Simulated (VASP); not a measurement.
# LaB6 (Pm-3m) in VASP: further runs

The runs below take LaB6 through single point, with PBE.

Everything below comes from runs of VASP 6.6.1. Logs are shortened: lines on timing, memory, paths and dates and some standing lists are left out, and cuts for length are marked.

### Step 1. The cell of the first run

The structure is cubic, space group Pm-3m (No. 221). Conventional cell: a = 4.155 Å, b = 4.155 Å, c = 4.155 Å, α = 90.00°, β = 90.00°, γ = 90.00°. Within 4.2 Å of La (site symmetry m-3m) lie 24 B at 3.05 Å and 6 La at 4.15 Å. B (site symmetry 4mm) has 5 B at 1.66 to 1.76 Å within 2.2 Å.

The cell was generated, and may not be a known phase.

### Step 2. Single point, PBE

The input, INCAR:

```
SYSTEM = LaB6
PREC = Accurate
ENCUT = 500
EDIFF = 1E-6
ISMEAR = 0
SIGMA = 0.1
LREAL = .FALSE.
LASPH = .TRUE.
NELM = 200
ALGO = Normal
ISIF = 2
LWAVE = .FALSE.
LCHARG = .FALSE.
GGA = PE
NBANDS = 24
GGA_COMPAT = .FALSE.
LMAXMIX = 6
```

The input, KPOINTS:

```
regular mesh
0
G
  8 8 8
  0 0 0
```

The input, POSCAR:

```
LaB6
1.0
    4.1548727335      0.0000000000      0.0000000000
    0.0000000000      4.1548727335      0.0000000000
    0.0000000000      0.0000000000      4.1548727335
La B
1 6
Direct
    0.5000000000      0.5000000000      0.5000000000
    0.6998274672      0.0000000000      0.0000000000
    0.3001725328      0.0000000000      0.0000000000
    0.0000000000      0.0000000000      0.6998274672
    0.0000000000      0.0000000000      0.3001725328
    0.0000000000      0.3001725328      0.0000000000
    0.0000000000      0.6998274672      0.0000000000
```

Potentials or basis: VASP PAW PBE potentials, release 64 (La, B).

Run with:

```
> cat potpaw_PBE.64/La/POTCAR potpaw_PBE.64/B/POTCAR > POTCAR
> mpirun -np 1 vasp_std > vasp.out
```

OUTCAR:

```text
SYSTEM = LaB6
   PREC = Accurate
   ENCUT = 500
   EDIFF = 1E-6
   ISMEAR = 0
   LREAL = .FALSE.
   LASPH = .TRUE.
   NELM = 200
   ISIF = 2
   GGA = PE

 ion  position               nearest neighbor table
   1  0.500  0.500  0.500-
   2  0.700  0.000  0.000-   3 1.66   4 1.76   5 1.76   6 1.76   7 1.76
   3  0.300  0.000  0.000-   2 1.66   4 1.76   5 1.76   6 1.76   7 1.76
   4  0.000  0.000  0.700-   5 1.66   3 1.76   2 1.76   6 1.76   7 1.76
   5  0.000  0.000  0.300-   4 1.66   3 1.76   2 1.76   6 1.76   7 1.76
   6  0.000  0.300  0.000-   7 1.66   3 1.76   4 1.76   5 1.76   2 1.76
   7  0.000  0.700  0.000-   6 1.66   3 1.76   4 1.76   5 1.76   2 1.76

  LATTYP: Found a simple cubic cell.
 ALAT       =     4.1548727335

  Lattice vectors:

 A1 = (   4.1548727335,   0.0000000000,   0.0000000000)
 A2 = (   0.0000000000,   4.1548727335,   0.0000000000)
 A3 = (   0.0000000000,   0.0000000000,   4.1548727335)

Analysis of symmetry for initial positions (statically):
=====================================================================
 Subroutine PRICEL returns:
 Original cell was already a primitive cell.

 Routine SETGRP: Setting up the symmetry group for a
 simple cubic supercell.

 Subroutine GETGRP returns: Found 48 space group operations
 (whereof 48 operations were pure point group operations)
 out of a pool of 48 trial point group operations.

The static configuration has the point symmetry O_h .

Analysis of symmetry for dynamics (positions and initial velocities):
=====================================================================
 Subroutine PRICEL returns:
 Original cell was already a primitive cell.

 Routine SETGRP: Setting up the symmetry group for a
 simple cubic supercell.

 Subroutine GETGRP returns: Found 48 space group operations
 (whereof 48 operations were pure point group operations)
 out of a pool of 48 trial point group operations.

The dynamic configuration has the point symmetry O_h .

 Subroutine INISYM returns: Found 48 space group operations
 (whereof 48 operations are pure point group operations),
 and found     1 'primitive' translations

----------------------------------------------------------------------------------------

                                     Primitive cell

  volume of cell :      71.7254

  direct lattice vectors                    reciprocal lattice vectors
     4.154872734  0.000000000  0.000000000     0.240681259  0.000000000  0.000000000
     0.000000000  4.154872734  0.000000000     0.000000000  0.240681259  0.000000000
[... 95 lines left out ...]
   EDIFF  = 0.1E-05   stopping-criterion for ELM
   LREAL  =      F    real-space projection
   EDIFFG = 0.1E-04   stopping-criterion for IOM
   NSW    =      0    number of steps for IOM
   IBRION =     -1    ionic relax: 0-MD 1-quasi-New 2-CG
   NFREE  =      0    steps in history (QN), initial steepest desc. (CG)
   ISIF   =      2    stress and relaxation
   ISYM   =      2    0-nonsym 1-usesym 2-fastsym
   POTIM  = 0.5000    time-step for ionic-motion
   TEBEG  =    0.0;   TEEND  =   0.0 temperature during run
   PSTRESS=    0.0 pullay stress
   NELECT =      29.0000    total number of electrons
   NUPDOWN=      -1.0000    fix difference up-down
   EMIN   =  10.00;   EMAX   =-10.00  energy-range for DOS
   EFERMI =   0.00;   METHOD = LEGACY
   ISMEAR =     0;   SIGMA  =   0.10  broadening in eV -4-tet -1-fermi 0-gaus
   EFERMI_NEDOS =   21; number of points for ismear=-14 and -15
   IALGO  =     38    algorithm
   IMIX   =      4    mixing-type and parameters
     AMIX     =   0.40;   BMIX     =  1.00
     AMIX_MAG =   1.60;   BMIX_MAG =  1.00
  volume/ion in A,a.u.               =      10.25        69.15
  Fermi-wavevector in a.u.,A,eV,Ry     =   1.210551  2.287610 19.938438  1.465434
  Thomas-Fermi vector in A             =   2.346094
   LORBIT       =      0    0 simple, 1 ext, 2 COOP (PROOUT), +10 PAW based schemes
   GGA     = PE    functional components
   LHFCALC =     F    Hartree Fock is set to
   AEXX    =    0.0000 exact exchange contribution
   IVDW    =     0    specifies the selected vdW correction
   LEPSILON=     F    determine dielectric tensor
   LRPA    =     F    only Hartree local field effects (RPA)
 non-spin polarized calculation
 Gauss-broadening in eV      SIGMA  =   0.10
  energy-cutoff  :      500.00
  volume of cell :       71.73
 maximum number of plane-waves:      1856
   NGX = 15   NGY = 15   NGZ = 15

 number of electron      29.0000001 magnetization

 Free energy of the ion-electron system (eV)
  ---------------------------------------------------
  ext. energy  EPLUGINS =         0.00000000
  ---------------------------------------------------
  free energy    TOTEN  =       -49.05344914 eV

  energy without entropy =      -49.04966406  energy(sigma->0) =      -49.05155660

 E-fermi :   8.5123     XC(G=0): -11.2588

 val. band max:        8.3885843612   @ k =   0.3750   0.2500   0.1250
 cond. band min:       8.5204965769   @ k =   0.2500   0.2500   0.0000
 fundamental gap:      0.1319122157
 Fermi energy:         8.5123012565

 k-point     1 :       0.0000    0.0000    0.0000
  band No.  band energies     occupation
      1     -24.5023      2.00000
      2      -8.2281      2.00000
      3      -8.2281      2.00000
      4      -8.2281      2.00000
      5      -6.9606      2.00000
      6       0.6657      2.00000
[... 637 lines left out ...]
     23      11.5795      0.00000
     24      11.9816      0.00000

 [... further k-points ...]
[... 5 lines left out ...]
  --------------------------------------------------------------------------------------
  -------------------------------------------------------------------------------------
  Total       -0.0379481     -0.0379481     -0.0379481     -0.0000000     -0.0000000      0.0000000
  in kB       -0.8476704     -0.8476704     -0.8476704     -0.0000000     -0.0000000      0.0000000
  external PRESSURE =      -0.8476704 kB  Pullay stress =       0.0000000 kB

 VOLUME and BASIS-vectors are now :
 -----------------------------------------------------------------------------
  energy-cutoff  :      500.00
  volume of cell :       71.73
      direct lattice vectors                 reciprocal lattice vectors
     4.154872734  0.000000000  0.000000000     0.240681259  0.000000000  0.000000000
     0.000000000  4.154872734  0.000000000     0.000000000  0.240681259  0.000000000
     0.000000000  0.000000000  4.154872734     0.000000000  0.000000000  0.240681259

 POSITION                                       TOTAL-FORCE (eV/Angst)
 -----------------------------------------------------------------------------------
      2.07744      2.07744      2.07744        -0.000000     -0.000000     -0.000000
      2.90769      0.00000      0.00000        -0.016002     -0.000000     -0.000000
      1.24718      0.00000      0.00000         0.016002     -0.000000     -0.000000
      0.00000      0.00000      2.90769        -0.000000     -0.000000     -0.016002
      0.00000      0.00000      1.24718        -0.000000     -0.000000      0.016002
      0.00000      1.24718      0.00000        -0.000000      0.016002     -0.000000
      0.00000      2.90769      0.00000        -0.000000     -0.016002     -0.000000
 -----------------------------------------------------------------------------------
    total drift:                               -0.000000     -0.000000     -0.000000

  FREE ENERGIE OF THE ION-ELECTRON SYSTEM (eV)
  ---------------------------------------------------
  free  energy   TOTEN  =       -49.0534491441 eV

  energy  without entropy=      -49.0496640571  energy(sigma->0) =      -49.05155660
```

It took 65 s on 1 thread of Intel Xeon 8481C, shared host; peak memory 0.21 GiB.

What came out:

| Quantity | Value |
| --- | --- |
| Free energy | -49.0534 eV |
| Pressure | -0.1 GPa |
| Largest force | 0.016 eV/Å |
| Band gap on the k mesh | zero (an odd number of electrons rules out a gap without spin polarisation) |

Forces on the atoms (eV/Å):
```
La   0.000  0.000  0.000
B   -0.016  0.000  0.000
B    0.016  0.000  0.000
B    0.000  0.000 -0.016
B    0.000  0.000  0.016
B    0.000  0.016  0.000
B    0.000 -0.016  0.000
```

Levels at points of the mesh, in eV from the Fermi level:
| k point | band 12 | band 13 | band 14 | band 15 | band 16 | band 17 |
| --- | --- | --- | --- | --- | --- | --- |
| (0.00, 0.00, 0.00) | -1.80 | -1.80 | -1.80 | 0.27 | 0.27 | 0.27 |
| (0.50, 0.00, 0.00) | -3.40 | -3.13 | -2.40 | -1.42 | 1.51 | 1.63 |
| (0.50, 0.50, 0.00) | -4.38 | -2.82 | -2.82 | 1.08 | 1.08 | 1.99 |
| (0.50, 0.50, 0.50) | -2.33 | -2.33 | -2.33 | 1.51 | 1.80 | 1.80 |

Caveat: spin-orbit coupling is left out, which moves the levels of the heavy elements; an odd number of electrons without spin polarisation forces a metal; a magnetic or distorted state may lie lower.

### Step 3. Single point, PBE (9.63 Å³/atom)

This run uses another cell than the first one, of 9.63 Å³/atom.

The input, INCAR:

```
SYSTEM = LaB6
PREC     = Accurate       ! precision mode
ENCUT    = 500            ! plane-wave cutoff, eV
EDIFF    = 1E-6           ! SCF threshold, eV
ISMEAR   = 0              ! smearing method
SIGMA    = 0.1            ! smearing width, eV
LREAL    = .False.        ! projectors in reciprocal space
LASPH    = .True.         ! aspherical terms in the spheres
NELM     = 200            ! most SCF steps
ALGO     = Normal         ! electronic algorithm
ISIF     = 2              ! what is computed and relaxed
LWAVE    = .False.        ! write WAVECAR
LCHARG   = .True.         ! write CHGCAR
GGA      = PE             ! functional
LELF     = .True.         ! ELF
LVHAR    = .True.       
NBANDS   = 24             ! bands
GGA_COMPAT= .False.      
LMAXMIX  = 6              ! l up to which the mixer works
```

The input, KPOINTS:

```
regular mesh
0
Gamma
  8 8 8
  0 0 0
```

The input, POSCAR:

```
LaB6
1.0
    4.0700556132      0.0000000000      0.0000000000
    0.0000000000      4.0700556132      0.0000000000
    0.0000000000      0.0000000000      4.0700556132
La B
1 6
Direct
    0.5000000000      0.5000000000      0.5000000000
    0.6990481172      0.0000000000      0.0000000000
    0.3009518828      0.0000000000      0.0000000000
    0.0000000000      0.0000000000      0.6990481172
    0.0000000000      0.0000000000      0.3009518828
    0.0000000000      0.3009518828      0.0000000000
    0.0000000000      0.6990481172      0.0000000000
```

Potentials or basis: VASP PAW PBE potentials, release 64 (La, B).

Run with:

```
> cat potpaw_PBE.64/La/POTCAR potpaw_PBE.64/B/POTCAR > POTCAR
> mpirun -np 1 vasp_std > vasp.out
```

Wall time 59 s (1 thread of Intel Xeon 8481C, shared host); peak memory 0.21 GiB.

It converged, with:

```
Free energy            : -48.8997 eV
Pressure               : 12.0 GPa
Largest force          : 0.021 eV/Å
Band gap on the k mesh : zero (an odd number of electrons rules out a gap without spin polarisation)
```

Forces on the atoms (eV/Å):
```
La   0.000  0.000  0.000
B   -0.021  0.000  0.000
B    0.021  0.000  0.000
B    0.000  0.000 -0.021
B    0.000  0.000  0.021
B    0.000  0.021  0.000
B    0.000 -0.021  0.000
```

Levels at points of the mesh, in eV from the Fermi level:
```csv
k point,band 12,band 13,band 14,band 15,band 16,band 17
"(0.00, 0.00, 0.00)",-1.82,-1.82,-1.82,0.28,0.28,0.28
"(0.50, 0.00, 0.00)",-3.46,-3.19,-2.56,-1.42,1.72,1.80
"(0.50, 0.50, 0.00)",-4.57,-2.87,-2.87,1.21,1.21,2.28
"(0.50, 0.50, 0.50)",-2.34,-2.34,-2.34,1.72,2.05,2.05
```

Caveat: the cell stands under pressure; spin-orbit coupling is left out, which moves the levels of the heavy elements; an odd number of electrons without spin polarisation forces a metal; a magnetic or distorted state may lie lower.

The gap in the log of VASP goes by the Fermi energy; the results here count the filled bands.